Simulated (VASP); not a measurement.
Runs of VASP 6.6.1 on Si. The structure is that of space group Fd-3m (No. 227), or close to it. The cells are those of the table. 

```tsv
task	cell	gap on the mesh (eV)	pressure (GPa)
single point	a = 3.805 Å, angles 60.0°, 2 atoms	0.70	(a)
single point	a = 3.844 Å, angles 60.0°, 2 atoms	0.75	-0.2
relaxation of cell and atoms	relaxed from a = 3.838 Å, angles 60.0°, 2 atoms	0.75	0.0
single point	a = 3.765 Å, angles 60.0°, 2 atoms	(b)	6.7
```

Alike in all rows: level r2SCAN+rVV10; potentials or basis VASP PAW PBE potentials, release 64 (Si); no spin polarisation; k mesh 10 × 10 × 10; cutoff (eV) 550; smearing gaussian 0.02 eV.

Estimate the missing entries.

(a) 3.0; (b) 0.64.

Caveats: the PAW data sets were made with another functional, which shifts forces and pressure a little; the cell stands under pressure (at least some runs).

A k mesh can miss the band edges.

Cost: 4 timed runs behind this (inputs of 2 atoms) needed 1.9 to 4.8 min of wall time each, on one MPI rank of Intel Xeon (Emerald Rapids) or Intel Xeon 8481C. Launch command: `mpirun -np 1 vasp_std > vasp.out`. The hosts were shared with other jobs.
